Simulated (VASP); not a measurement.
Write the native input for VASP 6.6.1 that does the following.

- Task: single point
- Functional: PBE
- Dispersion: D3(BJ)
- Potentials or basis: VASP PAW PBE potentials, release 64 (H)
- Cutoff: 400 eV
- k mesh: 1 × 1 × 1
- Occupations: gaussian, width 0.02 eV
- Spin: no spin polarisation
- Dipole correction: no
- Further INCAR settings: ALGO = Normal; EDIFF = 1e-06; NBANDS = 8; NELMDL = -8

The structure of H2 lies in POSCAR:

```
H
1.0
   10.0000000000      0.0000000000      0.0000000000
    0.0000000000     10.0000000000      0.0000000000
    0.0000000000      0.0000000000     10.0000000000
H
2
Direct
    0.5000000000      0.5000000000      0.4545000000
    0.5000000000      0.5000000000      0.5455000000
```

One way to write it, as run:

INCAR

```
ALGO     = Normal         # electronic algorithm
EDIFF    = 1E-6           # SCF threshold, eV
ENCUT    = 400            # plane-wave cutoff, eV
GGA      = PE             # functional
GGA_COMPAT= False        
ISIF     = 2              # what is computed and relaxed
ISMEAR   = 0              # smearing method
IVDW     = 12             # dispersion correction
LASPH    = True           # aspherical terms in the spheres
LCHARG   = True           # write CHGCAR
LELF     = True           # ELF
LREAL    = False          # projectors in reciprocal space
LVHAR    = True         
LWAVE    = False          # write WAVECAR
NBANDS   = 8              # bands
NELM     = 120            # most SCF steps
NELMDL   = -8           
PREC     = Accurate       # precision mode
SIGMA    = 0.02           # smearing width, eV
```

KPOINTS

```
k-points
0
Gamma
  1 1 1
```

Potentials or basis: VASP PAW PBE potentials, release 64 (H).

Run with:

```bash
$ cat potpaw_PBE.64/H/POTCAR > POTCAR
$ mpirun -np 1 vasp_gam > vasp.out
```

It gave:

```json
{"Largest force": "3.372 eV/Å", "Gap between the frontier levels": "9.37 eV", "Dispersion energy per atom": "-0.003 eV"}
```

It took 96 s on 1 thread of Intel Xeon 8259CL, on a shared host, peak memory 0.62 GiB.
